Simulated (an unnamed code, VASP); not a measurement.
# Tl2Br in VASP and in the unnamed code

```
Tl Br
1.0
     0.00000    4.45799    4.45799
     4.45799    0.00000    4.45799
     4.45799    4.45799    0.00000
Tl Br
4 2
Direct
  0.62500 0.62500 0.62500
  0.12500 0.62500 0.62500
  0.62500 0.62500 0.12500
  0.62500 0.12500 0.62500
  0.00000 0.00000 0.00000
  0.25000 0.25000 0.25000
```

Alike in both runs: task single point; functional r2SCAN; k mesh 4 × 4 × 4; occupations gaussian, width 0.1 eV; no spin polarisation.

|  | VASP | unnamed code |
| --- | --- | --- |
| version | VASP 6.6.1 | unnamed code |
| potentials or method | VASP PAW PBE potentials, release 64 (Tl_d, Br) | scalar-relativistic, plane waves, PAW |
| plane-wave cutoff (eV) | 520 | 500 |
| valence electrons in the cell | 66 | 66 |

|  | VASP | unnamed code | unnamed code less VASP |
| --- | --- | --- | --- |
| gap on the k mesh at the Fermi level (eV) | none | none | - |
| pressure (GPa) | 3.3 | 3.3 | +0.02 |

VASP's potentials were made for PBE, not for r2SCAN. A gap of «none» marks a metal or a gap that the smearing closes.

Neither program's run includes spin-orbit coupling.

Cost of the runs:

|  | VASP | unnamed code |
| --- | --- | --- |
| wall time | not given | 11 s |
| run on | 1 core | 1 thread |
| processor | Intel Xeon 8259CL | Arm Neoverse V1 |
| launch command | `mpirun -np 1 vasp_std > vasp.out` | `dft run input.yaml --threads 1 --pin off --max-ram 2560MiB --backend cpu --events-out ev --progress --plain --runs-dir out` |

Each time is that of a single run on a host shared with other jobs, which can slow it. A time includes anything else that the run computed. The unnamed code was a development build.
